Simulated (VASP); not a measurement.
A run of VASP 6.6.1:

File INCAR:

```
SYSTEM = AlAs
PREC = Accurate ; ENCUT = 400
EDIFF = 1E-8 ; ISMEAR = -1
SIGMA = 0.05 ; LREAL = .FALSE.
LASPH = .TRUE. ; NELM = 120
ALGO = Normal ; ISIF = 2
LWAVE = .FALSE. ; LCHARG = .FALSE.
GGA = PS ; LEFG = .TRUE.
NBANDS = 11 ; GGA_COMPAT = .FALSE.
```

Contents of KPOINTS:

```
Automatic mesh
0
G
  11 11 11
  0 0 0
```

POSCAR

```
AlAs
1.0
    0.0000000000      2.8304000000      2.7737920000
    2.8304000000      0.0000000000      2.7737920000
    2.8304000000      2.8304000000      0.0000000000
Al As
1 1
Direct
    0.0000000000      0.0000000000      0.0000000000
    0.7500000000      0.7500000000      0.7500000000
```

Potentials or basis: VASP PAW PBE potentials, release 64 (Al, As).

Launch:

```console
$ cat potpaw_PBE.64/Al/POTCAR potpaw_PBE.64/As/POTCAR > POTCAR
$ mpirun -np 1 vasp_std > vasp.out
```

Hardware: 1 thread of AMD EPYC 7R43 64-Core Processor (Zen 3), on a shared host.

Estimate the wall time of this run.

Run time: 56 s on 1 thread of AMD EPYC 7R43 64-Core Processor (Zen 3) (shared host), peak memory 0.15 GiB. Counts: scf iterations 14, k points 126.
